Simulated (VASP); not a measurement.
# LuH4 (I-43m) in VASP: a series of runs

Runs on LuH4. Level: PBE. Tasks: single point, relaxation of cell and atoms.

Everything below comes from runs of VASP 6.6.1. Logs are shortened: lines on timing, memory, paths and dates and some standing lists are left out, and cuts for length are marked.

### 1 The cell of the first run

It takes space group I-43m (No. 217, cubic). Conventional cell: a = 4.643 Å, b = 4.643 Å, c = 4.643 Å, α = 90.00°, β = 90.00°, γ = 90.00°. Lu (site symmetry -43m) has 8 H at 1.78 to 2.24 Å within 2.4 Å. Within 2.4 Å of H (site symmetry 3m) lie 2 Lu at 1.78 to 2.24 Å and 6 H at 2.35 Å.

The cell was generated, and may not be a known phase.

### 2 Single point, PBE

File INCAR:

```
SYSTEM = LuH4
PREC = Accurate ; ENCUT = 520
EDIFF = 1E-6 ; ISMEAR = 0
SIGMA = 0.1 ; LREAL = .False.
LASPH = .True. ; NELM = 80
ALGO = Normal ; ISIF = 2
LWAVE = .False. ; LCHARG = .False.
GGA = PE ; NBANDS = 22
```

File KPOINTS:

```
regular mesh
0
Gamma
  6 6 6
  0 0 0
```

File POSCAR:

```
LuH4
1.0
   -2.3213344500      2.3213344500      2.3213344500
    2.3213344500     -2.3213344500      2.3213344500
    2.3213344500      2.3213344500     -2.3213344500
Lu H
1 4
Direct
    0.0000000000      0.0000000000      0.0000000000
    0.4421129000      0.4421129000      0.4421129000
    0.0000000000      0.0000000000      0.5578871000
    0.0000000000      0.5578871000      0.0000000000
    0.5578871000      0.0000000000      0.0000000000
```

Potentials or basis: VASP PAW PBE potentials, release 64 (Lu, H).

Started as:

```
cat potpaw_PBE.64/Lu/POTCAR potpaw_PBE.64/H/POTCAR > POTCAR
mpirun -np 1 vasp_std > vasp.out
```

OUTCAR:

```text
SYSTEM = LuH4
   PREC = Accurate
   ENCUT = 520
   EDIFF = 1E-6
   ISMEAR = 0
   LREAL = .False.
   LASPH = .True.
   NELM = 80
   ISIF = 2
   GGA = PE

 ion  position               nearest neighbor table
   1  0.000  0.000  0.000-   2 1.78   3 1.78   4 1.78   5 1.78   4 2.24   3 2.24   5 2.24   2 2.24

   2  0.442  0.442  0.442-   1 1.78   1 2.24
   3  0.000  0.000  0.558-   1 1.78   1 2.24
   4  0.000  0.558  0.000-   1 1.78   1 2.24
   5  0.558  0.000  0.000-   1 1.78   1 2.24

  LATTYP: Found a body centered cubic cell.
 ALAT       =     4.6426689000

  Lattice vectors:

 A1 = (  -2.3213344500,   2.3213344500,   2.3213344500)
 A2 = (   2.3213344500,  -2.3213344500,   2.3213344500)
 A3 = (   2.3213344500,   2.3213344500,  -2.3213344500)

Analysis of symmetry for initial positions (statically):
=====================================================================
 Subroutine PRICEL returns:
 Original cell was already a primitive cell.

 Routine SETGRP: Setting up the symmetry group for a
 body centered cubic supercell.

 Subroutine GETGRP returns: Found 24 space group operations
 (whereof 24 operations were pure point group operations)
 out of a pool of 48 trial point group operations.

The static configuration has the point symmetry T_d .

Analysis of symmetry for dynamics (positions and initial velocities):
=====================================================================
 Subroutine PRICEL returns:
 Original cell was already a primitive cell.

 Routine SETGRP: Setting up the symmetry group for a
 body centered cubic supercell.

 Subroutine GETGRP returns: Found 24 space group operations
 (whereof 24 operations were pure point group operations)
 out of a pool of 48 trial point group operations.

The dynamic configuration has the point symmetry T_d .

 Subroutine INISYM returns: Found 24 space group operations
 (whereof 24 operations are pure point group operations),
 and found     1 'primitive' translations

----------------------------------------------------------------------------------------

                                     Primitive cell

  volume of cell :      50.0349

  direct lattice vectors                    reciprocal lattice vectors
    -2.321334450  2.321334450  2.321334450     0.000000000  0.215393348  0.215393348
     2.321334450 -2.321334450  2.321334450     0.215393348  0.000000000  0.215393348
     2.321334450  2.321334450 -2.321334450     0.215393348  0.215393348  0.000000000

  length of vectors
     4.020669209  4.020669209  4.020669209     0.304612195  0.304612195  0.304612195

  position of ions in fractional coordinates (direct lattice)
     0.000000000  0.000000000  0.000000000
     0.442112900  0.442112900  0.442112900
     0.000000000  0.000000000  0.557887100
     0.000000000  0.557887100  0.000000000
     0.557887100  0.000000000  0.000000000

  ion indices of the primitive-cell ions
   primitive index   ion index
                 1           1
                 2           2
                 3           3
                 4           4
                 5           5

----------------------------------------------------------------------------------------

 KPOINTS: regular mesh

Automatic generation of k-mesh.
 Grid dimensions read from file:
 generate k-points for:    6    6    6

 Generating k-lattice:

  Cartesian coordinates                     Fractional coordinates (reciprocal lattice)
     0.000000000  0.035898891  0.035898891     0.166666667  0.000000000  0.000000000
     0.035898891  0.000000000  0.035898891     0.000000000  0.166666667  0.000000000
     0.035898891  0.035898891  0.000000000     0.000000000  0.000000000  0.166666667

  Length of vectors
     0.050768699  0.050768699  0.050768699

  Shift w.r.t. Gamma in fractional coordinates (k-lattice)
     0.000000000  0.000000000  0.000000000

 Subroutine IBZKPT returns following result:
 ===========================================

 Found     16 irreducible k-points:

 Following reciprocal coordinates:
            Coordinates               Weight
  0.000000  0.000000  0.000000      1.000000
  0.166667  0.000000  0.000000     12.000000
  0.333333  0.000000  0.000000     12.000000
  0.500000  0.000000  0.000000      6.000000
  0.166667  0.166667  0.000000     24.000000
  0.333333  0.166667  0.000000     48.000000
[... 8 lines left out ...]
  0.500000  0.500000  0.333333     12.000000
  0.500000  0.500000  0.500000      1.000000
   k-points           NKPTS =     16   k-points in BZ     NKDIM =     16   number of bands    NBANDS=     22
   number of dos      NEDOS =    301   number of ions     NIONS =      5
   total plane-waves  NPLWV =  27000
   dimension x,y,z NGX =    30 NGY =   30 NGZ =   30
   dimension x,y,z NGXF=    60 NGYF=   60 NGZF=   60
   ions per type =               1   4
   NGX,Y,Z   is equivalent  to a cutoff of  12.40, 12.40, 12.40 a.u.
   NGXF,Y,Z  is equivalent  to a cutoff of  24.81, 24.81, 24.81 a.u.
 SYSTEM =  LuH4
   PREC   = accura    normal or accurate (medium, high low for compatibility)
   ISTART =      0    job   : 0-new  1-cont  2-samecut
   ICHARG =      2    charge: 1-file 2-atom 10-const
   ISPIN  =      1    spin polarized calculation?
   LNONCOLLINEAR =      F non collinear calculations
   LSORBIT =      F    spin-orbit coupling
   LASPH  =      T    aspherical Exc in radial PAW
   ENCUT  =  520.0 eV  38.22 Ry    6.18 a.u.   7.48  7.48  7.48*2*pi/ulx,y,z
   NELM   =     80;   NELMIN=  2; NELMDL= -5     # of ELM steps
   EDIFF  = 0.1E-05   stopping-criterion for ELM
   LREAL  =      F    real-space projection
   EDIFFG = 0.1E-04   stopping-criterion for IOM
   NSW    =      0    number of steps for IOM
   IBRION =     -1    ionic relax: 0-MD 1-quasi-New 2-CG
   NFREE  =      0    steps in history (QN), initial steepest desc. (CG)
   ISIF   =      2    stress and relaxation
   ISYM   =      2    0-nonsym 1-usesym 2-fastsym
   POTIM  = 0.5000    time-step for ionic-motion
   TEBEG  =    0.0;   TEEND  =   0.0 temperature during run
   PSTRESS=    0.0 pullay stress
   NELECT =      29.0000    total number of electrons
   NUPDOWN=      -1.0000    fix difference up-down
   EMIN   =  10.00;   EMAX   =-10.00  energy-range for DOS
   EFERMI =   0.00;   METHOD = LEGACY
   ISMEAR =     0;   SIGMA  =   0.10  broadening in eV -4-tet -1-fermi 0-gaus
   EFERMI_NEDOS =   21; number of points for ismear=-14 and -15
   IALGO  =     38    algorithm
   IMIX   =      4    mixing-type and parameters
     AMIX     =   0.40;   BMIX     =  1.00
     AMIX_MAG =   1.60;   BMIX_MAG =  1.00
  volume/ion in A,a.u.               =      10.01        67.53
  Fermi-wavevector in a.u.,A,eV,Ry     =   1.364949  2.579380 25.348824  1.863086
  Thomas-Fermi vector in A             =   2.491220
   LORBIT       =      0    0 simple, 1 ext, 2 COOP (PROOUT), +10 PAW based schemes
   GGA     = PE    functional components
   LHFCALC =     F    Hartree Fock is set to
   AEXX    =    0.0000 exact exchange contribution
   IVDW    =     0    specifies the selected vdW correction
   LEPSILON=     F    determine dielectric tensor
   LRPA    =     F    only Hartree local field effects (RPA)
 non-spin polarized calculation
 Gauss-broadening in eV      SIGMA  =   0.10
  energy-cutoff  :      520.00
  volume of cell :       50.03
 maximum number of plane-waves:      1409
 NGX is ok and might be reduce to    30

 number of electron      29.0000016 magnetization

 Free energy of the ion-electron system (eV)
  ---------------------------------------------------
  ext. energy  EPLUGINS =         0.00000000
  ---------------------------------------------------
  free energy    TOTEN  =       -16.04917614 eV

  energy without entropy =      -16.03289069  energy(sigma->0) =      -16.04103342

 E-fermi :  -0.9460     XC(G=0):  -9.3102

 val. band max:       -0.9590406791   @ k =  -0.3333   0.3333   0.1667
 cond. band min:      -0.8958897750   @ k =   0.3333   0.1667   0.0000
 fundamental gap:      0.0631509041
 Fermi energy:        -0.9460225638

 k-point     1 :       0.0000    0.0000    0.0000
  band No.  band energies     occupation
      1     -55.4010      2.00000
      2     -26.1012      2.00000
      3     -26.1012      2.00000
      4     -26.1012      2.00000
      5      -7.5486      2.00000
      6      -4.4004      2.00000
[... 14 lines left out ...]
     21      11.0255      0.00000
     22      11.0255      0.00000

 k-point     2 :       0.1667    0.0000    0.0000
  band No.  band energies     occupation
      1     -55.4002      2.00000
      2     -26.1358      2.00000
      3     -26.1153      2.00000
      4     -26.1006      2.00000
      5      -7.1210      2.00000
      6      -4.4562      2.00000
[... 14 lines left out ...]
     21       9.8405      0.00000
     22      10.1773      0.00000

 k-point     3 :       0.3333    0.0000    0.0000
  band No.  band energies     occupation
      1     -55.3985      2.00000
      2     -26.2039      2.00000
      3     -26.1435      2.00000
      4     -26.0996      2.00000
      5      -6.0540      2.00000
      6      -4.5212      2.00000
[... 14 lines left out ...]
     21      10.2542      0.00000
     22      11.8141      0.00000
[... 276 lines left out ...]
 k-point    15 :       0.5000    0.5000    0.3333
  band No.  band energies     occupation
      1     -55.3953      2.00000
      2     -26.2227      2.00000
      3     -26.2028      2.00000
      4     -26.1885      2.00000
      5      -4.6332      2.00000
      6      -4.5258      2.00000
[... 14 lines left out ...]
     21       7.5047      0.00000
     22      11.4561      0.00000

 k-point    16 :       0.5000    0.5000    0.5000
  band No.  band energies     occupation
      1     -55.3946      2.00000
      2     -26.2178      2.00000
      3     -26.2178      2.00000
      4     -26.2178      2.00000
      5      -4.6132      2.00000
      6      -4.5162      2.00000
[... 14 lines left out ...]
     21       5.9631      0.00000
     22      12.1312      0.00000

------------------------ aborting loop because EDIFF is reached ----------------------------------------

  FORCE on cell =-STRESS in cart. coord.  units (eV):
  Direction    XX          YY          ZZ          XY          YZ          ZX
  --------------------------------------------------------------------------------------
  -------------------------------------------------------------------------------------
  Total        3.8794178      3.8794178      3.8794178      0.0000000     -0.0000000     -0.0000000
  in kB      124.2235661    124.2235661    124.2235661      0.0000000     -0.0000000     -0.0000000
  external PRESSURE =     124.2235661 kB  Pullay stress =       0.0000000 kB

 VOLUME and BASIS-vectors are now :
 -----------------------------------------------------------------------------
  energy-cutoff  :      520.00
  volume of cell :       50.03
      direct lattice vectors                 reciprocal lattice vectors
    -2.321334450  2.321334450  2.321334450     0.000000000  0.215393348  0.215393348
     2.321334450 -2.321334450  2.321334450     0.215393348  0.000000000  0.215393348
     2.321334450  2.321334450 -2.321334450     0.215393348  0.215393348  0.000000000

 POSITION                                       TOTAL-FORCE (eV/Angst)
 -----------------------------------------------------------------------------------
      0.00000      0.00000      0.00000        -0.000000      0.000000      0.000000
      1.02629      1.02629      1.02629         1.593082      1.593082      1.593082
      1.29504      1.29504     -1.29504        -1.593082     -1.593082      1.593082
      1.29504     -1.29504      1.29504        -1.593082      1.593082     -1.593082
     -1.29504      1.29504      1.29504         1.593082     -1.593082     -1.593082
 -----------------------------------------------------------------------------------
    total drift:                               -0.000001     -0.000001     -0.000001

  FREE ENERGIE OF THE ION-ELECTRON SYSTEM (eV)
  ---------------------------------------------------
  free  energy   TOTEN  =       -16.0491761418 eV

  energy  without entropy=      -16.0328906930  energy(sigma->0) =      -16.04103342
```

It took 20 s on 1 thread of Intel Xeon Platinum 8124M at 3.00GHz (Skylake/Cascade Lake), shared host; peak memory 0.18 GiB.

What came out:

| Property | Result |
| --- | --- |
| Free energy | -16.0492 eV |
| Pressure | 12.4 GPa |
| Largest force | 2.759 eV/Å |
| Band gap on the k mesh | zero (an odd number of electrons rules out a gap without spin polarisation) |

Forces in eV/Å, atoms in the order of the input:
```
Lu   0.000  0.000  0.000
H    1.593  1.593  1.593
H   -1.593 -1.593  1.593
H   -1.593  1.593 -1.593
H    1.593 -1.593 -1.593
```

Levels at points of the mesh, in eV from the Fermi level:
```tsv
k point	band 12	band 13	band 14	band 15	band 16	band 17	band 18	band 19
(0.00, 0.00, 0.00)	-3.43	-1.74	-1.74	-1.74	5.39	5.39	10.00	10.00
(0.50, 0.00, 0.00)	-3.38	-2.34	-2.27	0.63	4.12	5.43	5.44	6.15
(0.50, 0.50, 0.50)	-1.27	-1.27	-1.27	1.51	1.51	2.08	5.45	5.45
```

Caveat: the cell stands under pressure; spin-orbit coupling is left out, which moves the levels of the heavy elements; an odd number of electrons without spin polarisation forces a metal; a magnetic or distorted state may lie lower.

### 3 Relaxation of cell and atoms, PBE

File INCAR:

```
ALGO = Normal
EDIFF = 1E-6
EDIFFG = -0.04
ENCUT = 600
GGA = PE
IBRION = 2
ISIF = 3
ISMEAR = 0
LASPH = T
LCHARG = F
LREAL = F
LWAVE = F
NELM = 80
NSW = 90
PREC = Accurate
SIGMA = 0.1
```

File KPOINTS:

```
k-points
0
Gamma
  6 6 6
```

POSCAR is that of step 2.

Potentials or basis: VASP PAW PBE potentials, release 64 (Lu, H).

Started as:

```
cat potpaw_PBE.64/Lu/POTCAR potpaw_PBE.64/H/POTCAR > POTCAR
mpirun -np 1 vasp_std > vasp.out
```

It took 1.7 min on 1 thread of Intel Xeon Platinum 8124M at 3.00GHz (Skylake/Cascade Lake), shared host; peak memory 0.2 GiB.

It converged, with:

```
Free energy                           : -17.3461 eV
Relaxed volume                        : 10.93 Å³/atom
Relaxed cell                          : a = 4.140 Å, b = 4.140 Å, c = 4.140 Å, α = 109.47°, β = 109.47°, γ = 109.47°
Space group after relaxing (to 0.1 Å) : Im-3m (No. 229)
Energy gained by relaxing             : 259.0 meV/atom
Ionic steps                           : 7
Pressure after relaxing               : 0.0 GPa
Largest force after relaxing          : 0.004 eV/Å
Band gap on the k mesh                : zero (an odd number of electrons rules out a gap without spin polarisation)
```

Forces on the atoms (eV/Å):
```
Lu   0.000  0.000  0.000
H    0.002  0.002  0.002
H   -0.002 -0.002  0.002
H   -0.002  0.002 -0.002
H    0.002 -0.002 -0.002
```

Step by step:
```tsv
step	energy change (eV)	largest force (eV/Å)	pressure (GPa)	volume (Å³)
1	0.0000	2.7596	12.50	50.03
2	-1.1193	0.8350	-0.46	55.91
3	-1.2209	0.3534	-2.64	58.37
4	-1.2248	0.2608	-3.27	58.94
5	-1.2734	0.1562	-2.05	56.91
6	-1.2929	0.0521	0.65	53.93
7	-1.2948	0.0040	-0.04	54.63
```

Final structure:
```cif
data_structure
_symmetry_space_group_name_H-M 'P 1'
_symmetry_Int_Tables_number 1
_cell_length_a 4.1401
_cell_length_b 4.1401
_cell_length_c 4.1401
_cell_angle_alpha 109.471
_cell_angle_beta 109.471
_cell_angle_gamma 109.471
_cell_volume 54.63
loop_
_atom_site_label
_atom_site_type_symbol
_atom_site_fract_x
_atom_site_fract_y
_atom_site_fract_z
_atom_site_occupancy
Lu1 Lu 0.00000 0.00000 0.00000 1
H1 H 0.49989 0.49989 0.49989 1
H2 H 0.00000 0.00000 0.50011 1
H3 H 0.00000 0.50011 0.00000 1
H4 H 0.50011 0.00000 0.00000 1
```

Levels at points of the mesh, in eV from the Fermi level:
```csv
k point,band 12,band 13,band 14,band 15,band 16,band 17
"(0.00, 0.00, 0.00)",-3.65,-1.61,-1.61,-1.61,5.18,5.18
"(0.50, 0.00, 0.00)",-3.65,-2.49,-2.11,0.61,3.99,5.18
"(0.50, 0.50, 0.50)",-1.48,-1.48,-1.48,1.63,1.63,2.93
```

Caveat: spin-orbit coupling is left out, which moves the levels of the heavy elements; an odd number of electrons without spin polarisation forces a metal; a magnetic or distorted state may lie lower.

The gap in the log of VASP goes by the Fermi energy; the results here count the filled bands.